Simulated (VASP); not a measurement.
Wanted: the native input for a VASP 6.6.1 run.

| Item | Value |
| --- | --- |
| Task | single point |
| Functional | PBE |
| Potentials or basis | VASP PAW PBE potentials, release 64 (Ga_d, P, N) |
| Cutoff | 600 eV |
| k mesh | 3 × 3 × 3 |
| Occupations | gaussian, width 0.15 eV |
| Spin | no spin polarisation |
| Dipole correction | no |
| Further INCAR settings | ALGO = Normal; EDIFF = 1e-06; NBANDS = 46 |

The structure of Ga2PN lies in POSCAR:

```
Ga2PN
1.0
   -2.8685916967      2.8685916967      3.6166944177
    2.8685916967     -2.8685916967      3.6166944177
    2.8685916967      2.8685916967     -3.6166944177
Ga P N
4 2 2
Direct
    0.7653533410      0.2653533410      0.0800472289
    0.1853061121      0.6853061121      0.9199527711
    0.6853061121      0.7653533410      0.5000000000
    0.2653533410      0.1853061121      0.5000000000
    0.7252533616      0.2252533616      0.5000000000
    0.2252533616      0.7252533616      0.5000000000
    0.4750872053      0.4750872053      0.0000000000
    0.9750872053      0.9750872053      0.0000000000
```

The cell was generated, and may not be a known phase.

These files were run (other wordings do the same):

INCAR

```
PREC = Accurate
ENCUT = 600
EDIFF = 1E-6
ISMEAR = 0
SIGMA = 0.15
LREAL = False
LASPH = True
NELM = 120
ALGO = Normal
ISIF = 2
LWAVE = False
LCHARG = False
GGA = PE
NBANDS = 46
GGA_COMPAT = False
```

KPOINTS

```
regular mesh
0
Gamma
  3 3 3
```

Potentials or basis: VASP PAW PBE potentials, release 64 (Ga_d, P, N).

The run is started by

```console
$ cat potpaw_PBE.64/Ga_d/POTCAR potpaw_PBE.64/P/POTCAR potpaw_PBE.64/N/POTCAR > POTCAR
$ mpirun -np 1 vasp_std > vasp.out
```

Results of the run:

```yaml
Pressure: 0.0 GPa
Largest_force: 0.013 eV/Å
Band_gap_on_the_k_mesh: zero (bands 36 and 37 overlap by 0.56 eV)
```

Caveat: the k points lie up to 0.47 Å⁻¹ apart, too coarse for converged energies and pressures of a metal; semilocal functionals underestimate gaps, and a narrow one can read as zero.

It used 64 s of CPU time on 1 thread of Intel(R) Xeon(R) Processor (Emerald Rapids), on a shared host.
